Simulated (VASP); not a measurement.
# Mg7Se (P-43m) in VASP: single point with PBE

Aim: the single point of Mg7Se with PBE.

Everything below comes from runs of VASP 6.6.1. Logs are shortened: lines on timing, memory, paths and dates and some standing lists are left out, and cuts for length are marked.

### 1 The cell of the first run

It takes space group P-43m (No. 215, cubic). The conventional cell has a = 6.640 Å, b = 6.640 Å, c = 6.640 Å, α = 90.00°, β = 90.00°, γ = 90.00°. Mg (site symmetry 3m) has 1 Se at 2.54 Å and 3 Mg at 3.00 Å within 3.4 Å. Mg (site symmetry -42m) has 4 Mg at 3.00 Å within 4.0 Å. Se (site symmetry -43m) has 4 Mg at 2.54 Å within 3.4 Å.

The cell was generated, and may not be a known phase.

### 2 Single point, PBE

INCAR reads:

```
SYSTEM = Mg7Se
ALGO = Normal ; EDIFF = 1E-6
ENCUT = 600 ; GGA = PE
GGA_COMPAT = .False. ; ISIF = 2
ISMEAR = 0 ; LASPH = .True.
LCHARG = .False. ; LREAL = .False.
LWAVE = .False. ; NBANDS = 20
NELM = 120 ; PREC = Accurate
SIGMA = 0.2
```

KPOINTS reads:

```
k-points
0
Gamma
  3 3 3
  0 0 0
```

POSCAR reads:

```
Mg7Se
1.0
    6.6398616912      0.0000000000      0.0000000000
    0.0000000000      6.6398616912      0.0000000000
    0.0000000000      0.0000000000      6.6398616912
Mg Se
7 1
Direct
    0.2209170924      0.2209170924      0.2209170924
    0.0000000000      0.5000000000      0.5000000000
    0.5000000000      0.5000000000      0.0000000000
    0.5000000000      0.0000000000      0.5000000000
    0.7790829076      0.2209170924      0.7790829076
    0.7790829076      0.7790829076      0.2209170924
    0.2209170924      0.7790829076      0.7790829076
    0.0000000000      0.0000000000      0.0000000000
```

Potentials or basis: VASP PAW PBE potentials, release 64 (Mg, Se).

Launch:

```console
$ cat potpaw_PBE.64/Mg/POTCAR potpaw_PBE.64/Se/POTCAR > POTCAR
$ mpirun -np 1 vasp_std > vasp.out
```

OUTCAR:

```text
SYSTEM = Mg7Se
   EDIFF = 1E-6
   ENCUT = 600
   GGA = PE
   ISIF = 2
   ISMEAR = 0
   LASPH = .True.
   LREAL = .False.
   NELM = 120
   PREC = Accurate

 ion  position               nearest neighbor table
   1  0.221  0.221  0.221-   8 2.54   3 3.00   4 3.00   2 3.00
   2  0.000  0.500  0.500-   1 3.00   5 3.00   6 3.00   7 3.00
   3  0.500  0.500  0.000-   1 3.00   5 3.00   6 3.00   7 3.00
   4  0.500  0.000  0.500-   1 3.00   5 3.00   6 3.00   7 3.00
   5  0.779  0.221  0.779-   8 2.54   3 3.00   4 3.00   2 3.00
   6  0.779  0.779  0.221-   8 2.54   3 3.00   4 3.00   2 3.00
   7  0.221  0.779  0.779-   8 2.54   3 3.00   4 3.00   2 3.00
   8  0.000  0.000  0.000-   1 2.54   5 2.54   6 2.54   7 2.54

  LATTYP: Found a simple cubic cell.
 ALAT       =     6.6398616912

  Lattice vectors:

 A1 = (   6.6398616912,   0.0000000000,   0.0000000000)
 A2 = (   0.0000000000,   6.6398616912,   0.0000000000)
 A3 = (   0.0000000000,   0.0000000000,   6.6398616912)

Analysis of symmetry for initial positions (statically):
=====================================================================
 Subroutine PRICEL returns:
 Original cell was already a primitive cell.

 Routine SETGRP: Setting up the symmetry group for a
 simple cubic supercell.

 Subroutine GETGRP returns: Found 24 space group operations
 (whereof 24 operations were pure point group operations)
 out of a pool of 48 trial point group operations.

The static configuration has the point symmetry T_d .

Analysis of symmetry for dynamics (positions and initial velocities):
=====================================================================
 Subroutine PRICEL returns:
 Original cell was already a primitive cell.

 Routine SETGRP: Setting up the symmetry group for a
 simple cubic supercell.

 Subroutine GETGRP returns: Found 24 space group operations
 (whereof 24 operations were pure point group operations)
 out of a pool of 48 trial point group operations.

The dynamic configuration has the point symmetry T_d .

 Subroutine INISYM returns: Found 24 space group operations
 (whereof 24 operations are pure point group operations),
 and found     1 'primitive' translations

----------------------------------------------------------------------------------------

                                     Primitive cell

  volume of cell :     292.7367

  direct lattice vectors                    reciprocal lattice vectors
     6.639861691  0.000000000  0.000000000     0.150605547  0.000000000  0.000000000
     0.000000000  6.639861691  0.000000000     0.000000000  0.150605547  0.000000000
     0.000000000  0.000000000  6.639861691     0.000000000  0.000000000  0.150605547

  length of vectors
     6.639861691  6.639861691  6.639861691     0.150605547  0.150605547  0.150605547

  position of ions in fractional coordinates (direct lattice)
     0.220917092  0.220917092  0.220917092
     0.000000000  0.500000000  0.500000000
     0.500000000  0.500000000  0.000000000
     0.500000000  0.000000000  0.500000000
     0.779082908  0.220917092  0.779082908
     0.779082908  0.779082908  0.220917092
     0.220917092  0.779082908  0.779082908
     0.000000000  0.000000000  0.000000000

  ion indices of the primitive-cell ions
   primitive index   ion index
                 1           1
                 2           2
                 3           3
                 4           4
                 5           5
                 6           6
                 7           7
                 8           8

----------------------------------------------------------------------------------------

 KPOINTS: k-points

Automatic generation of k-mesh.
 Grid dimensions read from file:
 generate k-points for:    3    3    3

 Generating k-lattice:

  Cartesian coordinates                     Fractional coordinates (reciprocal lattice)
     0.050201849  0.000000000  0.000000000     0.333333333  0.000000000  0.000000000
     0.000000000  0.050201849  0.000000000     0.000000000  0.333333333  0.000000000
     0.000000000  0.000000000  0.050201849     0.000000000  0.000000000  0.333333333

  Length of vectors
     0.050201849  0.050201849  0.050201849

  Shift w.r.t. Gamma in fractional coordinates (k-lattice)
     0.000000000  0.000000000  0.000000000

 Subroutine IBZKPT returns following result:
 ===========================================

 Found      4 irreducible k-points:

 Following reciprocal coordinates:
            Coordinates               Weight
  0.000000  0.000000  0.000000      1.000000
  0.333333  0.000000  0.000000      6.000000
  0.333333  0.333333  0.000000     12.000000
  0.333333  0.333333  0.333333      8.000000
   k-points           NKPTS =      4   k-points in BZ     NKDIM =      4   number of bands    NBANDS=     20
   number of dos      NEDOS =    301   number of ions     NIONS =      8
   total plane-waves  NPLWV = 157464
   dimension x,y,z NGX =    54 NGY =   54 NGZ =   54
   dimension x,y,z NGXF=   108 NGYF=  108 NGZF=  108
   ions per type =               7   1
   NGX,Y,Z   is equivalent  to a cutoff of  13.52, 13.52, 13.52 a.u.
   NGXF,Y,Z  is equivalent  to a cutoff of  27.04, 27.04, 27.04 a.u.
 SYSTEM =  Mg7Se
   PREC   = accura    normal or accurate (medium, high low for compatibility)
   ISTART =      0    job   : 0-new  1-cont  2-samecut
   ICHARG =      2    charge: 1-file 2-atom 10-const
   ISPIN  =      1    spin polarized calculation?
   LNONCOLLINEAR =      F non collinear calculations
   LSORBIT =      F    spin-orbit coupling
   LASPH  =      T    aspherical Exc in radial PAW
   ENCUT  =  600.0 eV  44.10 Ry    6.64 a.u.  13.26 13.26 13.26*2*pi/ulx,y,z
   NELM   =    120;   NELMIN=  2; NELMDL= -5     # of ELM steps
   EDIFF  = 0.1E-05   stopping-criterion for ELM
   LREAL  =      F    real-space projection
   EDIFFG = 0.1E-04   stopping-criterion for IOM
   NSW    =      0    number of steps for IOM
   IBRION =     -1    ionic relax: 0-MD 1-quasi-New 2-CG
   NFREE  =      0    steps in history (QN), initial steepest desc. (CG)
   ISIF   =      2    stress and relaxation
   ISYM   =      2    0-nonsym 1-usesym 2-fastsym
   POTIM  = 0.5000    time-step for ionic-motion
   TEBEG  =    0.0;   TEEND  =   0.0 temperature during run
   PSTRESS=    0.0 pullay stress
   NELECT =      20.0000    total number of electrons
   NUPDOWN=      -1.0000    fix difference up-down
   EMIN   =  10.00;   EMAX   =-10.00  energy-range for DOS
   EFERMI =   0.00;   METHOD = LEGACY
   ISMEAR =     0;   SIGMA  =   0.20  broadening in eV -4-tet -1-fermi 0-gaus
   EFERMI_NEDOS =   21; number of points for ismear=-14 and -15
   IALGO  =     38    algorithm
   IMIX   =      4    mixing-type and parameters
     AMIX     =   0.40;   BMIX     =  1.00
     AMIX_MAG =   1.60;   BMIX_MAG =  1.00
  volume/ion in A,a.u.               =      36.59       246.94
  Fermi-wavevector in a.u.,A,eV,Ry     =   0.669256  1.264711  6.094104  0.447904
  Thomas-Fermi vector in A             =   1.744416
   LORBIT       =      0    0 simple, 1 ext, 2 COOP (PROOUT), +10 PAW based schemes
   GGA     = PE    functional components
   LHFCALC =     F    Hartree Fock is set to
   AEXX    =    0.0000 exact exchange contribution
   IVDW    =     0    specifies the selected vdW correction
   LEPSILON=     F    determine dielectric tensor
   LRPA    =     F    only Hartree local field effects (RPA)
 non-spin polarized calculation
 Gauss-broadening in eV      SIGMA  =   0.20
  energy-cutoff  :      600.00
  volume of cell :      292.74
 maximum number of plane-waves:      9792
 NGX is ok and might be reduce to    54

 number of electron      20.0000001 magnetization

 Free energy of the ion-electron system (eV)
  ---------------------------------------------------
  ext. energy  EPLUGINS =         0.00000000
  ---------------------------------------------------
  free energy    TOTEN  =       -11.42232771 eV

  energy without entropy =      -11.26407168  energy(sigma->0) =      -11.34319970

 E-fermi :   0.4215     XC(G=0):  -6.9688

 val. band max:        0.2296358134   @ k =   0.3333   0.3333   0.3333
 cond. band min:       0.4466730393   @ k =   0.3333   0.3333   0.0000
 fundamental gap:      0.2170372258
 Fermi energy:         0.4214912164

 k-point     1 :       0.0000    0.0000    0.0000
  band No.  band energies     occupation
      1     -12.5892      2.00000
      2      -3.8732      2.00000
      3      -3.3275      2.00000
      4      -3.3275      2.00000
      5      -3.3275      2.00000
      6      -1.3316      2.00000
[... 12 lines left out ...]
     19       3.1466      0.00000
     20       3.5874      0.00000

 k-point     2 :       0.3333    0.0000    0.0000
  band No.  band energies     occupation
      1     -12.5870      2.00000
      2      -4.0506      2.00000
      3      -3.2829      2.00000
      4      -3.2829      2.00000
      5      -3.0371      2.00000
      6      -1.8883      2.00000
[... 12 lines left out ...]
     19       3.9878      0.00000
     20       4.2699      0.00000

 k-point     3 :       0.3333    0.3333    0.0000
  band No.  band energies     occupation
      1     -12.5849      2.00000
      2      -3.9104      2.00000
      3      -3.6881      2.00000
      4      -3.2672      2.00000
      5      -2.4670      2.00000
      6      -2.0205      2.00000
[... 12 lines left out ...]
     19       4.4338      0.00000
     20       4.5199      0.00000

 k-point     4 :       0.3333    0.3333    0.3333
  band No.  band energies     occupation
      1     -12.5830      2.00000
      2      -3.7683      2.00000
      3      -3.5519      2.00000
      4      -3.5519      2.00000
      5      -2.3131      2.00000
      6      -1.9555      2.00000
[... 12 lines left out ...]
     19       4.1482      0.00000
     20       4.2867      0.00000

------------------------ aborting loop because EDIFF is reached ----------------------------------------

  FORCE on cell =-STRESS in cart. coord.  units (eV):
  Direction    XX          YY          ZZ          XY          YZ          ZX
  --------------------------------------------------------------------------------------
  -------------------------------------------------------------------------------------
  Total        0.7676927      0.7676927      0.7676927      0.0000000     -0.0000000     -0.0000000
  in kB        4.2016602      4.2016602      4.2016602      0.0000000     -0.0000000     -0.0000000
  external PRESSURE =       4.2016602 kB  Pullay stress =       0.0000000 kB

 VOLUME and BASIS-vectors are now :
 -----------------------------------------------------------------------------
  energy-cutoff  :      600.00
  volume of cell :      292.74
      direct lattice vectors                 reciprocal lattice vectors
     6.639861691  0.000000000  0.000000000     0.150605547  0.000000000  0.000000000
     0.000000000  6.639861691  0.000000000     0.000000000  0.150605547  0.000000000
     0.000000000  0.000000000  6.639861691     0.000000000  0.000000000  0.150605547

 POSITION                                       TOTAL-FORCE (eV/Angst)
 -----------------------------------------------------------------------------------
      1.46686      1.46686      1.46686        -0.031850     -0.031850     -0.031850
      0.00000      3.31993      3.31993        -0.000000     -0.000000     -0.000000
      3.31993      3.31993      0.00000        -0.000000     -0.000000     -0.000000
      3.31993      0.00000      3.31993        -0.000000     -0.000000     -0.000000
      5.17300      1.46686      5.17300         0.031850     -0.031850      0.031850
      5.17300      5.17300      1.46686         0.031850      0.031850     -0.031850
      1.46686      5.17300      5.17300        -0.031850      0.031850      0.031850
      0.00000      0.00000      0.00000        -0.000000     -0.000000     -0.000000
 -----------------------------------------------------------------------------------
    total drift:                                0.000000      0.000000      0.000000

  FREE ENERGIE OF THE ION-ELECTRON SYSTEM (eV)
  ---------------------------------------------------
  free  energy   TOTEN  =       -11.4223277133 eV

  energy  without entropy=      -11.2640716802  energy(sigma->0) =      -11.34319970
```

Wall time 61 s (1 thread of Intel Xeon 8481C, shared host); peak memory 0.4 GiB.

Results:

```
Free energy            : -11.4223 eV
Pressure               : 0.4 GPa
Largest force          : 0.055 eV/Å
Band gap on the k mesh : zero (bands 10 and 11 overlap by 0.23 eV)
```

Forces in eV/Å, atoms in the order of the input:
```
Mg  -0.032 -0.032 -0.032
Mg   0.000  0.000  0.000
Mg   0.000  0.000  0.000
Mg   0.000  0.000  0.000
Mg   0.032 -0.032  0.032
Mg   0.032  0.032 -0.032
Mg  -0.032  0.032  0.032
Se   0.000  0.000  0.000
```

Levels at points of the mesh, in eV from the Fermi level:
| k point | band 7 | band 8 | band 9 | band 10 | band 11 | band 12 |
| --- | --- | --- | --- | --- | --- | --- |
| (0.00, 0.00, 0.00) | -1.75 | -0.69 | -0.69 | -0.69 | 1.28 | 1.28 |

Caveat: semilocal functionals underestimate gaps, and a narrow one can read as zero.

The gap in the log of VASP goes by the Fermi energy; the results here count the filled bands.